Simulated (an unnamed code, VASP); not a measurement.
One calculation of Cd3Pd, two programs

The input INCAR:

```
ALGO = Normal
EDIFF = 1E-6
ENCUT = 520
ISIF = 2
ISMEAR = 1
LASPH = True
LCHARG = False
LREAL = False
LWAVE = False
NBANDS = 31
NELM = 100
PREC = Accurate
SIGMA = 0.1
```

The input KPOINTS:

```
k-points
0
Gamma
  4 4 4
```

Contents of POSCAR:

```
Cd3Pd
1.0
    4.2756400000      0.0201900000      0.0259700000
    0.0201900000      4.1730800000      0.0134200000
    0.0259700000      0.0134200000      4.1940300000
Cd Pd
3 1
Direct
    0.9788645079      0.5329314438      0.5107730393
    0.4968800000      0.0185300000      0.5352900000
    0.4881100000      0.5065700000      0.9662900000
    0.9595000000      0.0200600000      0.9918600000
```

Input for the unnamed code:

```yaml
crystal:
  lattice:
    - [4.27564, 0.02019, 0.02597]
    - [0.02019, 4.17308, 0.01342]
    - [0.02597, 0.01342, 4.19403]
  atoms:
    - { symbol: Cd, position: [0.9788645079381145, 0.5329314437772201, 0.5107730392613683] }
    - { symbol: Cd, position: [0.49688, 0.01853, 0.53529] }
    - { symbol: Cd, position: [0.48811, 0.50657, 0.96629] }
    - { symbol: Pd, position: [0.9595, 0.02006, 0.99186] }
basis:
  ecutwfc: 540.0
  xc_grid: 2
kpoints:
  mp_grid:
    grid: [4, 4, 4]
hamiltonian:
  xc: lda
scf:
  convergence:
    dr2_threshold: 1.0e-09
  occupations:
    method: cold
    width: 0.1
output:
  forces: true
  stress: true
```

Alike in both runs: task single point; functional LDA; k mesh 4 × 4 × 4; no spin polarisation.

|  | VASP | unnamed code |
| --- | --- | --- |
| version | VASP 6.6.1 | unnamed code |
| potentials or method | VASP PAW LDA potentials, release 64 (Cd, Pd), cutoff 520 eV | plane waves, PAW |
| occupations | methfessel-paxton of order 1, width 0.1 eV | cold, width 0.1 eV |
| valence electrons in the cell | 46 | 78 |

The unnamed code gave:

```
pressure (GPa)                                                : -5.2
traceless stress, the component that is largest in VASP (GPa) : -0.56
rms of the force components (eV/Å)                            : 0.508
```

Question: What did VASP give for the same quantities?

Answer: Pressure (GPa): -4.4; traceless stress, the component that is largest in VASP (GPa): -0.58; rms of the force components (eV/Å): 0.542.

LDA's correlation is that of Perdew and Zunger in VASP and of Perdew and Wang (1992) in the unnamed code. Atom by atom the forces differ by 0.035 eV/Å (rms over components). VASP's potentials hold 46 valence electrons a cell and the unnamed code's 78, so a difference there can come from the potentials and not from the codes. The unnamed code's warnings: stress scf threshold loose.

The k mesh is coarse, so the values compare programs but aren't converged.
